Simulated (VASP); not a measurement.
MgO:

```
Mg O
1.0
     0.00000    2.12719    2.12719
     2.12719    0.00000    2.12719
     2.12719    2.12719    0.00000
Mg O
1 1
Direct
  0.00000 0.00000 0.00000
  0.50000 0.50000 0.50000
```

Program: VASP 6.6.1. Alike in all runs: task single point; no spin polarisation; cell as given; k mesh 11 × 11 × 11; smearing fermi-dirac 0.01 eV.

**Question.** Order these runs on this cell by their pressure, lowest first.
A. level LDA; potentials or basis VASP PAW LDA potentials, release 64 (Mg, O); cutoff (eV) 600
B. level PBE; potentials or basis VASP PAW PBE potentials, release 64 (Mg, O); cutoff (eV) 600
C. level r2SCAN; potentials or basis VASP PAW PBE potentials, release 64 (Mg, O); cutoff (eV) 660

**Answer.** A (-12.1 GPa), C (-6.9 GPa), B (-1.1 GPa).

Caveats: the cell stands under tension (at least some runs); the PAW data sets were made with another functional, which shifts forces and pressure a little (at least some runs).

Time and hardware: 3 timed runs behind this (inputs of 2 atoms) took 3.3 to 31 s of wall time each, on one MPI rank of Intel Xeon (Emerald Rapids) or Intel Xeon 8481C. The hosts were shared with other jobs, which can slow a run.
